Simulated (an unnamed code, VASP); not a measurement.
## One calculation of Al3C, two programs

```
Al C
1.0
     2.85676    0.00000    0.00000
    -1.42838    2.47403    0.00000
     0.00000    0.00000   21.60138
Al C
3 1
Direct
  0.66667 0.33333 0.18517
  0.33333 0.66667 0.29168
  0.00000 0.00000 0.39819
  0.66667 0.33333 0.57086
```

Alike in both runs: task single point; functional PBE; k mesh 9 × 9 × 1; occupations gaussian, width 0.1 eV; collinear spin.

```csv
,VASP,unnamed code
version,VASP 6.6.1,unnamed code
potentials or method,"VASP PAW PBE potentials, release 64 (Al, C)","scalar-relativistic, plane waves, PAW"
plane-wave cutoff (eV),520,420
valence electrons in the cell,13,13
```

```tsv
	VASP	unnamed code	unnamed code less VASP
gap on the k mesh at the Fermi level (eV)	none	none	-
rms of the force components (eV/Å)	0.160	0.167	+0.0071
net moment per atom (μB)	0.16	0.15	-0.017
size of the moment on the site where the two differ most (μB)	0.34	0.51	+0.174
work function, face that differs most (eV)	6.12	6.14	+0.018
```

Site moments also hang on the region over which each program counts them. Atom by atom the forces differ by 0.007 eV/Å (rms over components). A gap of «none» marks a metal or a gap that the smearing closes.

How long it took:

- unnamed code: 12 s of wall time on 1 thread of an Arm Neoverse V2, started by `dft run input.yaml --threads 1 --pin off --max-ram 3072MiB --backend cpu --events-out ev --progress --plain --runs-dir out`.

Each run was timed once on a host shared with other jobs, which can slow it. A run may also have computed things that aren't shown. The unnamed code was a development build. These times show the scale of the cost.
